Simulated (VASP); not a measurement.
Here is a VASP 6.6.1 calculation.

The input INCAR:

```
SYSTEM = AlN
ALGO     = Normal         ! electronic algorithm
EDIFF    = 1E-8           ! SCF threshold, eV
ENCUT    = 520            ! plane-wave cutoff, eV
GGA      = PS             ! functional
ISIF     = 2              ! what is computed and relaxed
ISMEAR   = -1             ! smearing method
LASPH    = .True.         ! aspherical terms in the spheres
LCHARG   = .False.        ! write CHGCAR
LEFG     = .True.       
LREAL    = .False.        ! projectors in reciprocal space
LWAVE    = .False.        ! write WAVECAR
NBANDS   = 16             ! bands
NELM     = 100            ! most SCF steps
PREC     = Accurate       ! precision mode
SIGMA    = 0.02           ! smearing width, eV
```

KPOINTS

```
k-points
0
Gamma
  11 11 6
  0 0 0
```

The input POSCAR:

```
AlN
1.0
    3.1110021516     -0.0311100215     -0.0311100215
   -1.5824431447      2.7097619053     -0.0113870582
   -0.0497800000     -0.0497800000      4.9780000000
Al N
2 2
Direct
    0.3333333333      0.6666666667      0.0000000000
    0.6666666667      0.3333333333      0.5000000000
    0.3333333333      0.6666666667      0.3850000000
    0.6666666667      0.3333333333      0.8850000000
```

Potentials or basis: VASP PAW PBE potentials, release 64 (Al, N).

Launch:

```sh
$ cat potpaw_PBE.64/Al/POTCAR potpaw_PBE.64/N/POTCAR > POTCAR
$ mpirun -np 1 vasp_std > vasp.out
```

(1) Estimate the largest force.

(2) Estimate the pressure.

(3) What does it give for the band gap on the k mesh?

## Answers

(1) 0.428 eV/Å.

(2) 0.7 GPa.

(3) 4.06 eV.

Caveat: the cell differs from its parent crystal (equal xy, yz and zx shear strains of -2 %); without QUAD_EFG the Cq values of the log hold for a quadrupole moment of 1 mb, not for the nuclei; the PAW data sets were made with another functional, which shifts forces and pressure a little.

Cost: the VASP run behind this (4 atoms in its input) took 4.1 min of wall time on one MPI rank of AMD EPYC 9755. The host was shared, so the time is rough.
